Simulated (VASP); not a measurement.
# Al6H17 (a cell with a defect) in VASP: a series of runs

The runs below take Al6H17 (a cell with a defect) through single point, with r2SCAN.

Everything below comes from runs of VASP 6.6.1. Logs are shortened: lines on timing, memory, paths and dates and some standing lists are left out, and cuts for length are marked.

## (1) The cell of the first run

The cell holds a defect, 23 atoms: a = 5.433 Å, b = 7.414 Å, c = 5.805 Å, α = 90.00°, β = 90.00°, γ = 90.00°.

## (2) Single point, r2SCAN

Contents of POSCAR:

```
Al6H17
1.0
    5.4329100000      0.0000000000      0.0000000000
    0.0000000000      7.4137870000      0.0000000000
    0.0000000000      0.0000000000      5.8051510000
Al H
6 17
Direct
    0.7442420360      0.9116393552      0.0285952941
    0.2806967169      0.0400200329     -0.0677846278
    0.2712358570      0.5558023180      0.5861690764
    0.4449733200     -0.0063260517      0.5045519057
    0.7973443330      0.4220919754      0.5112011729
    0.0257136599      0.5028739024      0.0263386775
    0.2279625468      0.2008420258      0.3838487578
    0.5827816032      0.1302977817      0.1991507198
    0.3678875593      0.7676913297      0.4596435131
    0.8052222474      0.9811180170      0.2918787125
    0.0986948063      0.1767517734      0.0526773550
    0.0230263340      0.3369263239      0.7270095128
    0.0546116170      0.6720721812      0.3635392085
    0.8984135574      0.7128610520      0.5409850665
    0.9624860342      0.1327526674      0.5661868227
    0.0320822543      0.0869326297      0.1297296143
    0.3619975299      0.7643731874      0.1150874456
    0.8998676584      0.7319875794      0.2473492938
    0.7702686038      0.4055687060      0.1491089551
    0.2337789509      0.7255266438      0.9008895720
    0.8336968586      0.9096970280      0.6043081394
    0.6868878741      0.4545450254      0.9665553919
    0.4483784933      0.3632286711      0.3749945523
```

Contents of INCAR.step1:

```
PREC = Accurate
ENCUT = 440
ISMEAR = -1
SIGMA = 0.05
LREAL = F
LASPH = T
NELM = 120
NELECT = 23.0
NBANDS = 34
GGA = PE
ALGO = Normal
EDIFF = 1E-5
LWAVE = T
LCHARG = F
GGA_COMPAT = F
```

Contents of INCAR.step2:

```
PREC = Accurate
ENCUT = 440
EDIFF = 1E-6
ISMEAR = -1
SIGMA = 0.05
LREAL = F
LASPH = T
NELM = 120
ALGO = Normal
ISIF = 2
LWAVE = F
LCHARG = F
METAGGA = R2SCAN
LMIXTAU = T
NELECT = 23.0
NBANDS = 34
ISTART = 1
GGA_COMPAT = F
```

Contents of KPOINTS:

```
regular mesh
0
Gamma
  2 1 2
```

Potentials or basis: VASP PAW PBE potentials, release 64 (Al, H).

Command:

```
cat potpaw_PBE.64/Al/POTCAR potpaw_PBE.64/H/POTCAR > POTCAR
cp INCAR.step1 INCAR
mpirun -np 1 vasp_std > vasp.out
cp INCAR.step2 INCAR
mpirun -np 1 vasp_std > vasp.out
```

OUTCAR:

```text
PREC = Accurate
   ENCUT = 440
   EDIFF = 1E-6
   ISMEAR = -1
   LREAL = F
   LASPH = T
   NELM = 120
   ISIF = 2
   METAGGA = R2SCAN
   NELECT = 23.0
   ISTART = 1

 ion  position               nearest neighbor table
   1  0.744  0.912  0.029-  10 1.65  18 2.03   8 2.09  16 2.12   2 2.75   2 3.12   4 3.26
   2  0.281  0.040  0.932-  11 1.58  16 1.81   4 2.66   1 2.75   1 3.12
   3  0.271  0.556  0.586-   9 1.81  13 1.95  23 2.11   5 2.79   6 2.91   5 3.06
   4  0.445  0.994  0.505-   9 1.75   7 2.06   2 2.66   1 3.26
   5  0.797  0.422  0.511-  12 1.86  23 2.10  19 2.11   3 2.79   3 3.06   6 3.13   6 3.29
   6  0.026  0.503  0.026-  19 1.72  22 1.91   3 2.91   5 3.13   5 3.29
   7  0.228  0.201  0.384-   4 2.06
   8  0.583  0.130  0.199-   1 2.09
   9  0.368  0.768  0.460-   4 1.75   3 1.81
  10  0.805  0.981  0.292-   1 1.65
  11  0.099  0.177  0.053-  16 0.88   2 1.58
  12  0.023  0.337  0.727-   5 1.86
  13  0.055  0.672  0.364-   3 1.95
  14  0.898  0.713  0.541-
  15  0.962  0.133  0.566-
  16  0.032  0.087  0.130-  11 0.88   2 1.81   1 2.12
  17  0.362  0.764  0.115-
  18  0.900  0.732  0.247-   1 2.03
  19  0.770  0.406  0.149-   6 1.72   5 2.11
  20  0.234  0.726  0.901-
  21  0.834  0.910  0.604-
  22  0.687  0.455  0.967-   6 1.91
  23  0.448  0.363  0.375-   5 2.10   3 2.11

  LATTYP: Found a simple orthorhombic cell.
 ALAT       =     5.4329100000
 B/A-ratio  =     1.0685159519
 C/A-ratio  =     1.3646069970

  Lattice vectors:

 A1 = (  -5.4329100000,   0.0000000000,   0.0000000000)
 A2 = (   0.0000000000,   0.0000000000,   5.8051510000)
 A3 = (   0.0000000000,   7.4137870000,   0.0000000000)

Analysis of symmetry for initial positions (statically):
=====================================================================
 Subroutine PRICEL returns:
 Original cell was already a primitive cell.

 Routine SETGRP: Setting up the symmetry group for a
 simple orthorhombic supercell.

 Subroutine GETGRP returns: Found  1 space group operations
 (whereof  1 operations were pure point group operations)
 out of a pool of  8 trial point group operations.

The static configuration has the point symmetry C_1 .

Analysis of symmetry for dynamics (positions and initial velocities):
=====================================================================
 Subroutine PRICEL returns:
 Original cell was already a primitive cell.

 Routine SETGRP: Setting up the symmetry group for a
 simple orthorhombic supercell.

 Subroutine GETGRP returns: Found  1 space group operations
 (whereof  1 operations were pure point group operations)
 out of a pool of  8 trial point group operations.

The dynamic configuration has the point symmetry C_1 .

 Subroutine INISYM returns: Found  1 space group operations
 (whereof  1 operations are pure point group operations),
 and found     1 'primitive' translations

----------------------------------------------------------------------------------------

                                     Primitive cell

  volume of cell :     233.8224

  direct lattice vectors                    reciprocal lattice vectors
     5.432910000  0.000000000  0.000000000     0.184063421  0.000000000  0.000000000
     0.000000000  7.413787000  0.000000000     0.000000000  0.134883832  0.000000000
     0.000000000  0.000000000  5.805151000     0.000000000  0.000000000  0.172260808

  length of vectors
     5.432910000  7.413787000  5.805151000     0.184063421  0.134883832  0.172260808

  position of ions in fractional coordinates (direct lattice)
     0.744242036  0.911639355  0.028595294
     0.280696717  0.040020033  0.932215372
     0.271235857  0.555802318  0.586169076
     0.444973320  0.993673948  0.504551906
     0.797344333  0.422091975  0.511201173
     0.025713660  0.502873902  0.026338678
[... 15 lines left out ...]
     0.686887874  0.454545025  0.966555392
     0.448378493  0.363228671  0.374994552

  ion indices of the primitive-cell ions
   primitive index   ion index
                 1           1
                 2           2
                 3           3
                 4           4
                 5           5
                 6           6
[... 15 lines left out ...]
                22          22
                23          23

----------------------------------------------------------------------------------------

 KPOINTS: regular mesh

Automatic generation of k-mesh.
 Grid dimensions read from file:
 generate k-points for:    2    1    2

 Generating k-lattice:

  Cartesian coordinates                     Fractional coordinates (reciprocal lattice)
     0.092031710  0.000000000  0.000000000     0.500000000  0.000000000  0.000000000
     0.000000000  0.134883832  0.000000000     0.000000000  1.000000000  0.000000000
     0.000000000  0.000000000  0.086130404     0.000000000  0.000000000  0.500000000

  Length of vectors
     0.092031710  0.134883832  0.086130404

  Shift w.r.t. Gamma in fractional coordinates (k-lattice)
     0.000000000  0.000000000  0.000000000

 Subroutine IBZKPT returns following result:
 ===========================================

 Found      4 irreducible k-points:

 Following reciprocal coordinates:
            Coordinates               Weight
  0.000000  0.000000  0.000000      1.000000
  0.500000  0.000000  0.000000      1.000000
  0.000000  0.000000  0.500000      1.000000
  0.500000  0.000000  0.500000      1.000000
   k-points           NKPTS =      4   k-points in BZ     NKDIM =      4   number of bands    NBANDS=     34
   number of dos      NEDOS =    301   number of ions     NIONS =     23
   total plane-waves  NPLWV =  86400
   dimension x,y,z NGX =    40 NGY =   54 NGZ =   40
   dimension x,y,z NGXF=    80 NGYF=  108 NGZF=   80
   ions per type =               6  17
   NGX,Y,Z   is equivalent  to a cutoff of  12.24, 12.11, 11.46 a.u.
   NGXF,Y,Z  is equivalent  to a cutoff of  24.48, 24.22, 22.91 a.u.
 SYSTEM =  unknown system
   PREC   = accura    normal or accurate (medium, high low for compatibility)
   ISTART =      1    job   : 0-new  1-cont  2-samecut
   ICHARG =      0    charge: 1-file 2-atom 10-const
   ISPIN  =      1    spin polarized calculation?
   LNONCOLLINEAR =      F non collinear calculations
   LSORBIT =      F    spin-orbit coupling
   LASPH  =      T    aspherical Exc in radial PAW
   ENCUT  =  440.0 eV  32.34 Ry    5.69 a.u.   9.29 12.68  9.93*2*pi/ulx,y,z
   NELM   =    120;   NELMIN=  2; NELMDL=  0     # of ELM steps
   EDIFF  = 0.1E-05   stopping-criterion for ELM
   LREAL  =      F    real-space projection
   EDIFFG = 0.1E-04   stopping-criterion for IOM
   NSW    =      0    number of steps for IOM
   IBRION =     -1    ionic relax: 0-MD 1-quasi-New 2-CG
   NFREE  =      0    steps in history (QN), initial steepest desc. (CG)
   ISIF   =      2    stress and relaxation
   ISYM   =      2    0-nonsym 1-usesym 2-fastsym
   POTIM  = 0.5000    time-step for ionic-motion
   TEBEG  =    0.0;   TEEND  =   0.0 temperature during run
   PSTRESS=    0.0 pullay stress
   NELECT =      23.0000    total number of electrons
   NUPDOWN=      -1.0000    fix difference up-down
   EMIN   =  10.00;   EMAX   =-10.00  energy-range for DOS
   EFERMI =   0.00;   METHOD = LEGACY
   ISMEAR =    -1;   SIGMA  =   0.05  broadening in eV -4-tet -1-fermi 0-gaus
   EFERMI_NEDOS =   21; number of points for ismear=-14 and -15
   IALGO  =     38    algorithm
   IMIX   =      4    mixing-type and parameters
     AMIX     =   0.40;   BMIX     =  1.00
     AMIX_MAG =   1.60;   BMIX_MAG =  1.00
  volume/ion in A,a.u.               =      10.17        68.60
  Fermi-wavevector in a.u.,A,eV,Ry     =   0.755710  1.428086  7.770263  0.571098
  Thomas-Fermi vector in A             =   1.853666
   LORBIT       =      0    0 simple, 1 ext, 2 COOP (PROOUT), +10 PAW based schemes
   METAGGA = R2SCAN    functional components
   LHFCALC =     F    Hartree Fock is set to
   AEXX    =    0.0000 exact exchange contribution
   IVDW    =     0    specifies the selected vdW correction
   LEPSILON=     F    determine dielectric tensor
   LRPA    =     F    only Hartree local field effects (RPA)
 non-spin polarized calculation
  energy-cutoff  :      440.00
  volume of cell :      233.82
 maximum number of plane-waves:      4940
 NGX is ok and might be reduce to    40
   NGX = 19   NGY = 25   NGZ = 19

 number of electron      23.0000001 magnetization

 Free energy of the ion-electron system (eV)
  ---------------------------------------------------
  ext. energy  EPLUGINS =         0.00000000
  ---------------------------------------------------
  free energy    TOTEN  =       -98.56910662 eV

  energy without entropy =      -98.53855653  energy(sigma->0) =      -98.55383158

 E-fermi :   0.2404     XC(G=0):  -7.5729

 val. band max:        0.1711685856   @ k =   0.0000   0.0000   0.0000
 cond. band min:       0.3056090727   @ k =   0.5000   0.0000   0.5000
 fundamental gap:      0.1344404870
 Fermi energy:         0.2403663621

 k-point     1 :       0.0000    0.0000    0.0000
  band No.  band energies     occupation
      1      -8.5063      2.00000
      2      -7.1254      2.00000
      3      -5.5026      2.00000
      4      -4.6164      2.00000
      5      -4.2099      2.00000
      6      -3.8567      2.00000
[... 15 lines left out ...]
     22       5.0622      0.00000
     23       5.7037      0.00000

 k-point     2 :       0.5000    0.0000    0.0000
  band No.  band energies     occupation
      1      -8.2206      2.00000
      2      -6.9798      2.00000
      3      -5.8543      2.00000
      4      -5.2721      2.00000
      5      -4.0197      2.00000
      6      -3.5228      2.00000
[... 15 lines left out ...]
     22       5.5813      0.00000
     23       6.1244      0.00000

 k-point     3 :       0.0000    0.0000    0.5000
  band No.  band energies     occupation
      1      -8.2883      2.00000
      2      -7.0139      2.00000
      3      -5.7534      2.00000
      4      -4.7834      2.00000
      5      -4.6292      2.00000
      6      -3.7632      2.00000
[... 15 lines left out ...]
     22       5.3504      0.00000
     23       5.5739      0.00000

 k-point     4 :       0.5000    0.0000    0.5000
  band No.  band energies     occupation
      1      -8.0668      2.00000
      2      -6.8140      2.00000
      3      -5.6667      2.00000
      4      -5.3365      2.00000
      5      -4.4430      2.00000
      6      -3.8431      2.00000
[... 15 lines left out ...]
     22       5.8886      0.00000
     23       6.2037      0.00000
 [bands above 23 left out]

------------------------ aborting loop because EDIFF is reached ----------------------------------------

  FORCE on cell =-STRESS in cart. coord.  units (eV):
  Direction    XX          YY          ZZ          XY          YZ          ZX
  --------------------------------------------------------------------------------------
  -------------------------------------------------------------------------------------
  Total      -85.8376523    -97.2335839    -85.7355687     -1.3462864      2.8227252     -4.9627848
  in kB     -588.1691982   -666.2553970   -587.4697103     -9.2249051     19.3416288    -34.0055567
  external PRESSURE =    -613.9647685 kB  Pullay stress =       0.0000000 kB

 VOLUME and BASIS-vectors are now :
 -----------------------------------------------------------------------------
  energy-cutoff  :      440.00
  volume of cell :      233.82
      direct lattice vectors                 reciprocal lattice vectors
     5.432910000  0.000000000  0.000000000     0.184063421  0.000000000  0.000000000
     0.000000000  7.413787000  0.000000000     0.000000000  0.134883832  0.000000000
     0.000000000  0.000000000  5.805151000     0.000000000  0.000000000  0.172260808

 POSITION                                       TOTAL-FORCE (eV/Angst)
 -----------------------------------------------------------------------------------
      4.04340      6.75870      0.16600        -0.964978     -1.254695     -2.143040
      1.52500      0.29670      5.41165         1.957250     -0.871861     -0.415026
      1.47360      4.12060      3.40280         2.047686      0.195173      0.020351
      2.41750      7.36689      2.92900         0.534133     -0.527507     -1.071716
      4.33190      3.12930      2.96760        -1.970121     -0.666694      0.179462
      0.13970      3.72820      0.15290         1.229896      1.191918     -0.494042
[... 15 lines left out ...]
      3.73180      3.36990      5.61100         0.353757     -0.834590      2.616486
      2.43600      2.69290      2.17690         0.062669      0.260797      0.753837
 -----------------------------------------------------------------------------------
    total drift:                               -0.000109      0.000843     -0.000903

  FREE ENERGIE OF THE ION-ELECTRON SYSTEM (eV)
  ---------------------------------------------------
  free  energy   TOTEN  =       -98.5691066246 eV

  energy  without entropy=      -98.5385565263  energy(sigma->0) =      -98.55383158
```

It took 3.3 min on 1 thread of Intel Xeon 8481C, shared host; peak memory 0.29 GiB.

What came out:

```yaml
Free_energy: -98.5691 eV
Largest_force: 2.924 eV/Å
```

Forces in eV/Å, atoms in the order of the input:
```
Al  -0.965 -1.255 -2.143
Al   1.957 -0.872 -0.415
Al   2.048  0.195  0.020
Al   0.534 -0.528 -1.072
Al  -1.970 -0.667  0.179
Al   1.230  1.192 -0.494
H    0.229  0.393  0.571
H   -0.253 -0.735 -0.030
H    0.005 -0.125 -0.427
H    0.190  0.428  1.468
H   -2.058  0.425  1.524
H    0.192  0.245 -0.458
H   -1.919  0.922 -0.449
H    0.337  1.030  0.353
H    0.647 -0.318 -0.099
H    0.204  1.132  0.034
H   -0.949 -0.666 -1.203
H    0.824  0.058  0.043
H   -1.851  0.304 -2.243
H    0.695 -0.075  1.430
H    0.457 -0.510  0.040
H    0.354 -0.835  2.616
H    0.063  0.261  0.754
```

Caveat: the k points lie up to 0.85 Å⁻¹ apart, too coarse for converged energies and pressures of a metal; the cell carries a net charge on a neutralising background, which shifts energy and pressure; the cell is charged against a uniform background, so pressure and absolute levels hang on convention; the PAW data sets were made with another functional, which shifts forces and pressure a little; an odd number of electrons without spin polarisation forces a metal; a magnetic or distorted state may lie lower.

[end of part 1 of 3]
